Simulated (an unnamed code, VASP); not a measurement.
**Two plane-wave programs on Hg**

```
Hg
1.0
     3.72912    0.00000    0.00000
    -1.86456    3.22951    0.00000
     0.00000    0.00000    4.72903
Hg
2
Direct
  0.66667 0.33333 0.75000
  0.33333 0.66667 0.25000
```

Alike in both runs: task single point; functional PBEsol; k mesh 18 × 18 × 10; occupations gaussian, width 0.15 eV; no spin polarisation.

|  | VASP | unnamed code |
| --- | --- | --- |
| version | VASP 6.6.1 | unnamed code |
| potentials or method | VASP PAW PBE potentials, release 64 (Hg) | scalar-relativistic, plane waves, PAW |
| plane-wave cutoff (eV) | 520 | 420 |
| valence electrons in the cell | 24 | 40 |

```tsv
	VASP	unnamed code	unnamed code less VASP
gap on the k mesh at the Fermi level (eV)	none	none	-
pressure (GPa)	-2.6	-2.8	-0.16
traceless stress, the component that is largest in VASP (GPa)	-0.16	-0.24	-0.076
```

VASP's potentials were made for PBE, not for PBEsol. A gap of «none» marks a metal or a gap that the smearing closes. VASP's potentials hold 24 valence electrons a cell and the unnamed code's 40, so a difference there can come from the potentials and not from the codes.

Neither program's run includes spin-orbit coupling.
